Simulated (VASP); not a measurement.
Runs of VASP 6.6.1 on CsCdCl3. The structure is that of space group Pm-3m (No. 221), or close to it. The cells are those of the table. 

| cell | gap on the mesh (eV) | pressure (GPa) |
| --- | --- | --- |
| a = 5.265, b = 5.135, c = 5.200 Å, 5 atoms | (b) | -1.7 |
| a = 5.291, b = 5.109, c = 5.200 Å, 5 atoms | (a) | -1.6 |
| a = 5.239, b = 5.161, c = 5.200 Å, 5 atoms | 1.51 | -1.7 |
| a = 5.213, b = 5.187, c = 5.200 Å, 5 atoms | 1.53 | -1.7 |

Alike in all rows: task single point; level LDA; potentials or basis VASP PAW LDA potentials, release 64 (Cs_sv, Cd, Cl); no spin polarisation; k mesh 6 × 6 × 6; cutoff (eV) 520; smearing gaussian 0.05 eV.

Q: Estimate the missing entries.

A: (a) 1.48; (b) 1.50.

Caveats: spin-orbit coupling is left out, which moves the levels of the heavy elements.

A k mesh can miss the band edges, and the runs leave out spin-orbit coupling on Cd, Cs.

Time and hardware: 4 timed runs behind this (LDA single point; inputs of 5 atoms) needed 99 s to 1.9 min of wall time each, on one MPI rank of Intel Xeon 8481C. Launch command: `mpirun -np 1 vasp_std > vasp.out`. The hosts were shared with other jobs.
